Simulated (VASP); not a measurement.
# WS2 (P6_3/mmc) in VASP: further runs

WS2 is run at these levels: PBE; tasks: single point, relaxation of cell and atoms.

Everything below comes from runs of VASP 6.6.1. Logs are shortened: lines on timing, memory, paths and dates and some standing lists are left out, and cuts for length are marked.

### 1 The cell of the first run

The structure is hexagonal, space group P6_3/mmc (No. 194). Conventional cell: a = 3.188 Å, b = 3.188 Å, c = 14.871 Å, α = 90.00°, β = 90.00°, γ = 120.00°. Within 3.2 Å of W (site symmetry -6m2) lie 6 S at 2.42 Å and 6 W at 3.19 Å. Within 3.2 Å of S (site symmetry 3m) lie 3 W at 2.42 Å and 7 S at 3.14 to 3.19 Å.

### 2 Single point, PBE

The input, INCAR:

```
SYSTEM = WS2
  PREC = Accurate
  ENCUT = 520
  EDIFF = 1E-7
  ISMEAR = 0
  SIGMA = 0.02
  LREAL = .False.
  LASPH = .True.
  NELM = 80
  ALGO = Normal
  ISIF = 2
  LWAVE = .False.
  LCHARG = .False.
  GGA = PE
  NBANDS = 35
```

The input, KPOINTS:

```
regular mesh
0
Gamma
  12 12 2
  0 0 0
```

The input, POSCAR:

```
WS2
1.0
    3.1877751456      0.0000000029      0.0000000000
   -1.5938875753      2.7606942562      0.0000000000
    0.0000000000      0.0000000000     14.8712383731
W S
2 4
Direct
    0.3333333333      0.6666666667      0.2500000000
    0.6666666667      0.3333333333      0.7500000000
    0.3333333333      0.6666666667      0.6443538095
    0.6666666667      0.3333333333      0.1443538095
    0.3333333333      0.6666666667      0.8556461905
    0.6666666667      0.3333333333      0.3556461905
```

Potentials or basis: VASP PAW PBE potentials, release 64 (W_sv, S).

Run with:

```sh
cat potpaw_PBE.64/W_sv/POTCAR potpaw_PBE.64/S/POTCAR > POTCAR
mpirun -np 1 vasp_std > vasp.out
```

OUTCAR:

```text
SYSTEM = WS2
   PREC = Accurate
   ENCUT = 520
   EDIFF = 1E-7
   ISMEAR = 0
   LREAL = .False.
   LASPH = .True.
   NELM = 80
   ISIF = 2
   GGA = PE

 ion  position               nearest neighbor table
   1  0.333  0.667  0.250-   4 2.42   6 2.42   4 2.42   6 2.42   4 2.42   6 2.42
   2  0.667  0.333  0.750-   3 2.42   5 2.42   3 2.42   5 2.42   3 2.42   5 2.42
   3  0.333  0.667  0.644-   2 2.42   2 2.42   2 2.42
   4  0.667  0.333  0.144-   1 2.42   1 2.42   1 2.42
   5  0.333  0.667  0.856-   2 2.42   2 2.42   2 2.42
   6  0.667  0.333  0.356-   1 2.42   1 2.42   1 2.42

  LATTYP: Found a hexagonal cell.
 ALAT       =     3.1877751456
 C/A-ratio  =     4.6650838575

  Lattice vectors:

 A1 = (   3.1877751456,   0.0000000029,   0.0000000000)
 A2 = (  -1.5938875753,   2.7606942562,   0.0000000000)
 A3 = (   0.0000000000,   0.0000000000,  14.8712383731)

Analysis of symmetry for initial positions (statically):
=====================================================================
 Subroutine PRICEL returns:
 Original cell was already a primitive cell.

 Routine SETGRP: Setting up the symmetry group for a
 hexagonal supercell.

 Subroutine GETGRP returns: Found 24 space group operations
 (whereof 12 operations were pure point group operations)
 out of a pool of 24 trial point group operations.

The static configuration has the point symmetry D_3d.
 The point group associated with its full space group is D_6h.

Analysis of symmetry for dynamics (positions and initial velocities):
=====================================================================
 Subroutine PRICEL returns:
 Original cell was already a primitive cell.

 Routine SETGRP: Setting up the symmetry group for a
 hexagonal supercell.

 Subroutine GETGRP returns: Found 24 space group operations
 (whereof 12 operations were pure point group operations)
 out of a pool of 24 trial point group operations.

The dynamic configuration has the point symmetry D_3d.
 The point group associated with its full space group is D_6h.

 Subroutine INISYM returns: Found 24 space group operations
 (whereof 12 operations are pure point group operations),
 and found     1 'primitive' translations

----------------------------------------------------------------------------------------

                                     Primitive cell

  volume of cell :     130.8739

  direct lattice vectors                    reciprocal lattice vectors
     3.187775146  0.000000003  0.000000000     0.313698412  0.181113863  0.000000000
    -1.593887575  2.760694256  0.000000000    -0.000000000  0.362227725  0.000000000
     0.000000000  0.000000000 14.871238373     0.000000000  0.000000000  0.067243896

  length of vectors
     3.187775146  3.187775146 14.871238373     0.362227725  0.362227725  0.067243896

  position of ions in fractional coordinates (direct lattice)
     0.333333333  0.666666667  0.250000000
     0.666666667  0.333333333  0.750000000
     0.333333333  0.666666667  0.644353809
     0.666666667  0.333333333  0.144353809
     0.333333333  0.666666667  0.855646191
     0.666666667  0.333333333  0.355646191

  ion indices of the primitive-cell ions
   primitive index   ion index
                 1           1
                 2           2
                 3           3
                 4           4
                 5           5
                 6           6

----------------------------------------------------------------------------------------

 KPOINTS: regular mesh

Automatic generation of k-mesh.
 Grid dimensions read from file:
 generate k-points for:   12   12    2

 Generating k-lattice:

  Cartesian coordinates                     Fractional coordinates (reciprocal lattice)
     0.026141534  0.015092822  0.000000000     0.083333333  0.000000000  0.000000000
    -0.000000000  0.030185644  0.000000000     0.000000000  0.083333333  0.000000000
     0.000000000  0.000000000  0.033621948     0.000000000  0.000000000  0.500000000

  Length of vectors
     0.030185644  0.030185644  0.033621948

  Shift w.r.t. Gamma in fractional coordinates (k-lattice)
     0.000000000  0.000000000  0.000000000

 Subroutine IBZKPT returns following result:
 ===========================================

 Found     38 irreducible k-points:

 Following reciprocal coordinates:
            Coordinates               Weight
  0.000000  0.000000  0.000000      1.000000
  0.083333  0.000000  0.000000      6.000000
  0.166667 -0.000000  0.000000      6.000000
  0.250000  0.000000  0.000000      6.000000
  0.333333 -0.000000  0.000000      6.000000
  0.416667  0.000000  0.000000      6.000000
[... 16 lines left out ...]
  0.250000  0.000000  0.500000      6.000000
  0.333333 -0.000000  0.500000      6.000000
 [... further k-points ...]
   k-points           NKPTS =     38   k-points in BZ     NKDIM =     38   number of bands    NBANDS=     35
   number of dos      NEDOS =    301   number of ions     NIONS =      6
   total plane-waves  NPLWV =  64512
   dimension x,y,z NGX =    24 NGY =   24 NGZ =  112
   dimension x,y,z NGXF=    48 NGYF=   48 NGZF=  224
   ions per type =               2   4
   NGX,Y,Z   is equivalent  to a cutoff of  12.52, 12.52, 12.52 a.u.
   NGXF,Y,Z  is equivalent  to a cutoff of  25.03, 25.03, 25.04 a.u.
 SYSTEM =  WS2
   PREC   = accura    normal or accurate (medium, high low for compatibility)
   ISTART =      0    job   : 0-new  1-cont  2-samecut
   ICHARG =      2    charge: 1-file 2-atom 10-const
   ISPIN  =      1    spin polarized calculation?
   LNONCOLLINEAR =      F non collinear calculations
   LSORBIT =      F    spin-orbit coupling
   LASPH  =      T    aspherical Exc in radial PAW
   ENCUT  =  520.0 eV  38.22 Ry    6.18 a.u.   5.93  5.93 27.65*2*pi/ulx,y,z
   NELM   =     80;   NELMIN=  2; NELMDL= -5     # of ELM steps
   EDIFF  = 0.1E-06   stopping-criterion for ELM
   LREAL  =      F    real-space projection
   EDIFFG = 0.1E-05   stopping-criterion for IOM
   NSW    =      0    number of steps for IOM
   IBRION =     -1    ionic relax: 0-MD 1-quasi-New 2-CG
   NFREE  =      0    steps in history (QN), initial steepest desc. (CG)
   ISIF   =      2    stress and relaxation
   ISYM   =      2    0-nonsym 1-usesym 2-fastsym
   POTIM  = 0.5000    time-step for ionic-motion
   TEBEG  =    0.0;   TEEND  =   0.0 temperature during run
   PSTRESS=    0.0 pullay stress
   NELECT =      52.0000    total number of electrons
   NUPDOWN=      -1.0000    fix difference up-down
   EMIN   =  10.00;   EMAX   =-10.00  energy-range for DOS
   EFERMI =   0.00;   METHOD = LEGACY
   ISMEAR =     0;   SIGMA  =   0.02  broadening in eV -4-tet -1-fermi 0-gaus
   EFERMI_NEDOS =   21; number of points for ismear=-14 and -15
   IALGO  =     38    algorithm
   IMIX   =      4    mixing-type and parameters
     AMIX     =   0.40;   BMIX     =  1.00
     AMIX_MAG =   1.60;   BMIX_MAG =  1.00
  volume/ion in A,a.u.               =      21.81       147.20
  Fermi-wavevector in a.u.,A,eV,Ry     =   1.203534  2.274349 19.707947  1.448493
  Thomas-Fermi vector in A             =   2.339284
   LORBIT       =      0    0 simple, 1 ext, 2 COOP (PROOUT), +10 PAW based schemes
   GGA     = PE    functional components
   LHFCALC =     F    Hartree Fock is set to
   AEXX    =    0.0000 exact exchange contribution
   IVDW    =     0    specifies the selected vdW correction
   LEPSILON=     F    determine dielectric tensor
   LRPA    =     F    only Hartree local field effects (RPA)
 non-spin polarized calculation
 Gauss-broadening in eV      SIGMA  =   0.02
  energy-cutoff  :      520.00
  volume of cell :      130.87
 maximum number of plane-waves:      3558
 NGX is ok and might be reduce to    24
   NGX = 11   NGY = 11   NGZ = 55

 number of electron      52.0000001 magnetization

 Free energy of the ion-electron system (eV)
  ---------------------------------------------------
  ext. energy  EPLUGINS =         0.00000000
  ---------------------------------------------------
  free energy    TOTEN  =       -47.36393728 eV

  energy without entropy =      -47.36393728  energy(sigma->0) =      -47.36393728

 E-fermi :   5.0088     XC(G=0):  -9.4940

 val. band max:        4.6794412630   @ k =   0.0000   0.0000   0.0000
 cond. band min:       6.3212278902   @ k =   0.3333   0.3333   0.0000
 fundamental gap:      1.6417866272
 Fermi energy:         5.0087692263

 k-point     1 :       0.0000    0.0000    0.0000
  band No.  band energies     occupation
      1     -69.5333      2.00000
      2     -69.5332      2.00000
      3     -33.7613      2.00000
      4     -33.7613      2.00000
      5     -33.6174      2.00000
      6     -33.6174      2.00000
[... 27 lines left out ...]
     34       7.5330      0.00000
     35       9.5431      0.00000

 k-point     2 :       0.0833    0.0000    0.0000
  band No.  band energies     occupation
      1     -69.5322      2.00000
      2     -69.5321      2.00000
      3     -33.7573      2.00000
      4     -33.7573      2.00000
      5     -33.6396      2.00000
      6     -33.6396      2.00000
[... 27 lines left out ...]
     34       7.5924      0.00000
     35      10.0241      0.00000

 k-point     3 :       0.1667   -0.0000    0.0000
  band No.  band energies     occupation
      1     -69.5292      2.00000
      2     -69.5292      2.00000
      3     -33.7464      2.00000
      4     -33.7464      2.00000
      5     -33.7000      2.00000
      6     -33.7000      2.00000
[... 27 lines left out ...]
     34       8.0821      0.00000
     35      10.8173      0.00000
[... 723 lines left out ...]
 k-point    23 :       0.2500    0.0000    0.5000
  band No.  band energies     occupation
      1     -69.5251      2.00000
      2     -69.5251      2.00000
      3     -33.7814      2.00000
      4     -33.7814      2.00000
      5     -33.7315      2.00000
      6     -33.7315      2.00000
[... 27 lines left out ...]
     34       8.5811      0.00000
     35      11.3899      0.00000

 k-point    24 :       0.3333   -0.0000    0.5000
  band No.  band energies     occupation
      1     -69.5211      2.00000
      2     -69.5211      2.00000
      3     -33.8617      2.00000
      4     -33.8617      2.00000
      5     -33.7166      2.00000
      6     -33.7166      2.00000
[... 27 lines left out ...]
     34       8.9467      0.00000
     35      11.1540      0.00000

 [... further k-points ...]

------------------------ aborting loop because EDIFF is reached ----------------------------------------

  FORCE on cell =-STRESS in cart. coord.  units (eV):
  Direction    XX          YY          ZZ          XY          YZ          ZX
  --------------------------------------------------------------------------------------
  -------------------------------------------------------------------------------------
  Total       -0.0309583     -0.0309583     -0.0363896     -0.0000000     -0.0000000      0.0000000
  in kB       -0.3789954     -0.3789954     -0.4454868     -0.0000000     -0.0000000      0.0000000
  external PRESSURE =      -0.4011592 kB  Pullay stress =       0.0000000 kB

 VOLUME and BASIS-vectors are now :
 -----------------------------------------------------------------------------
  energy-cutoff  :      520.00
  volume of cell :      130.87
      direct lattice vectors                 reciprocal lattice vectors
     3.187775146  0.000000003  0.000000000     0.313698412  0.181113863  0.000000000
    -1.593887575  2.760694256  0.000000000    -0.000000000  0.362227725  0.000000000
     0.000000000  0.000000000 14.871238373     0.000000000  0.000000000  0.067243896

 POSITION                                       TOTAL-FORCE (eV/Angst)
 -----------------------------------------------------------------------------------
     -0.00000      1.84046      3.71781        -0.000000      0.000000      0.000000
      1.59389      0.92023     11.15343        -0.000000     -0.000000      0.000000
     -0.00000      1.84046      9.58234         0.000000     -0.000000     -0.003278
      1.59389      0.92023      2.14672         0.000000      0.000000     -0.003278
     -0.00000      1.84046     12.72452         0.000000      0.000000      0.003278
      1.59389      0.92023      5.28890         0.000000     -0.000000      0.003278
 -----------------------------------------------------------------------------------
    total drift:                               -0.000000      0.000000     -0.000000

  FREE ENERGIE OF THE ION-ELECTRON SYSTEM (eV)
  ---------------------------------------------------
  free  energy   TOTEN  =       -47.3639372756 eV

  energy  without entropy=      -47.3639372756  energy(sigma->0) =      -47.36393728
```

It took 86 s on 1 thread of Intel Xeon 6975P-C (Granite Rapids), shared host; peak memory 0.31 GiB.

What came out:

| Quantity | Value |
| --- | --- |
| Free energy | -47.3639 eV |
| Pressure | 0.0 GPa |
| Largest force | 0.003 eV/Å |
| Band gap on the k mesh | 1.64 eV (least direct gap 1.80 eV) |

Forces in eV/Å, atoms in the order of the input:
```
W    0.000  0.000  0.000
W    0.000  0.000  0.000
S    0.000  0.000 -0.003
S    0.000  0.000 -0.003
S    0.000  0.000  0.003
S    0.000  0.000  0.003
```

Levels at points of the mesh, in eV from the valence-band top:
```csv
k point,band 24,band 25,band 26,band 27,band 28,band 29
"(0.00, 0.00, 0.00)",-1.78,-0.41,0.00,2.70,2.70,2.70
"(0.50, 0.00, 0.00)",-1.44,-1.10,-1.09,2.66,2.67,3.08
"(0.00, 0.00, 0.50)",-1.79,-0.18,-0.18,2.70,2.70,2.70
"(0.50, 0.00, 0.50)",-1.45,-1.10,-1.10,2.66,2.66,3.11
```

Caveat: spin-orbit coupling is left out, which moves the levels of the heavy elements; this functional lacks dispersion, which binds the layers, so the pressure and a relaxed spacing across them are unreliable.

### 3 Relaxation of cell and atoms, PBE

This run uses another cell than the first one, of 18.99 Å³/atom.

The input, INCAR:

```
SYSTEM = WS2
PREC = Accurate ; ENCUT = 600
EDIFF = 1E-6 ; ISMEAR = 0
SIGMA = 0.02 ; LREAL = .FALSE.
LASPH = .TRUE. ; NELM = 60
ALGO = Normal ; ISIF = 3
LWAVE = .FALSE. ; LCHARG = .FALSE.
GGA = PE ; IBRION = 2
NSW = 100 ; EDIFFG = -0.005
```

The input, KPOINTS:

```
regular mesh
0
G
  12 12 2
  0 0 0
```

The input, POSCAR:

```
WS2
1.0
    3.1842228900      0.0000000000      0.0000000000
   -1.5921114500      2.7576179200      0.0000000000
    0.0000000000      0.0000000000     12.9782823600
W S
2 4
Direct
    0.3333333300      0.6666666700      0.2500000000
    0.6666666700      0.3333333300      0.7500000000
    0.3333333300      0.6666666700      0.6298049400
    0.6666666700      0.3333333300      0.1298049400
    0.3333333300      0.6666666700      0.8701950600
    0.6666666700      0.3333333300      0.3701950600
```

Potentials or basis: VASP PAW PBE potentials, release 64 (W_sv, S).

Run with:

```sh
cat potpaw_PBE.64/W_sv/POTCAR potpaw_PBE.64/S/POTCAR > POTCAR
mpirun -np 1 vasp_std > vasp.out
```

Wall time 18 min (1 thread of Intel Xeon 6975P-C (Granite Rapids), shared host); peak memory 0.37 GiB.

It converged, with:

```yaml
Free_energy: -47.3615 eV
Relaxed_volume: 21.04 Å³/atom
Relaxed_cell: a = 3.187 Å, b = 3.187 Å, c = 14.347 Å, α = 90.00°, β = 90.00°, γ = 120.00°
Space_group_after_relaxing_to_0.1_Å: P6_3/mmc (No. 194)
Energy_gained_by_relaxing: 5.8 meV/atom
Ionic_steps: 19
Pressure_after_relaxing: 0.0 GPa
Band_gap_on_the_k_mesh: 1.58 eV (least direct gap 1.79 eV)
```

Forces on the atoms (eV/Å):
```
W    0.000  0.000  0.000
W    0.000  0.000  0.000
S    0.000  0.000  0.002
S    0.000  0.000  0.002
S    0.000  0.000 -0.002
S    0.000  0.000 -0.002
```

Step by step:
```tsv
step	energy change (eV)	largest force (eV/Å)	pressure (GPa)	volume (Å³)
1	0.0000	0.2037	1.76	113.96
2	0.0291	0.6071	-3.57	117.44
3	-0.0083	0.0671	-0.04	115.06
4	-0.0083	0.0616	-0.02	115.04
5	-0.0099	0.0738	0.10	115.11
6	-0.0113	0.0945	0.27	115.23
7	-0.0099	0.1332	0.65	115.46
8	-0.0115	0.1031	0.37	115.29
9	-0.0123	0.1043	0.35	115.43
10	-0.0144	0.1055	0.27	115.87
11	-0.0182	0.1073	0.13	116.75
12	-0.0242	0.1065	-0.11	118.51
13	-0.0312	0.0884	-0.45	122.05
14	-0.0311	0.0216	-0.62	129.20
15	-0.0334	0.0117	-0.46	125.60
16	-0.0344	0.0774	0.43	126.05
17	-0.0346	0.0500	0.15	125.91
18	-0.0349	0.0256	-0.03	126.38
19	-0.0350	0.0024	0.02	126.23
```

Final structure:
```
W S
1.0
     3.18743    0.00000    0.00000
    -1.59371    2.76039    0.00000
     0.00000    0.00000   14.34717
W S
2 4
Direct
  0.33333 0.66667 0.25000
  0.66667 0.33333 0.75000
  0.33333 0.66667 0.64048
  0.66667 0.33333 0.14048
  0.33333 0.66667 0.85952
  0.66667 0.33333 0.35952
```

Levels at points of the mesh, in eV from the valence-band top:
| k point | band 23 | band 24 | band 25 | band 26 | band 27 | band 28 | band 29 | band 30 |
| --- | --- | --- | --- | --- | --- | --- | --- | --- |
| (0.00, 0.00, 0.00) | -1.84 | -1.84 | -0.52 | 0.00 | 2.64 | 2.64 | 2.64 | 2.64 |
| (0.50, 0.00, 0.00) | -1.52 | -1.50 | -1.17 | -1.15 | 2.60 | 2.61 | 3.01 | 3.09 |
| (0.00, 0.00, 0.50) | -1.85 | -1.85 | -0.21 | -0.21 | 2.64 | 2.64 | 2.64 | 2.64 |
| (0.50, 0.00, 0.50) | -1.51 | -1.51 | -1.16 | -1.16 | 2.60 | 2.60 | 3.05 | 3.05 |

Caveat: spin-orbit coupling is left out, which moves the levels of the heavy elements; this functional lacks dispersion, which binds the layers, so the pressure and a relaxed spacing across them are unreliable. A k mesh can miss the band edges.
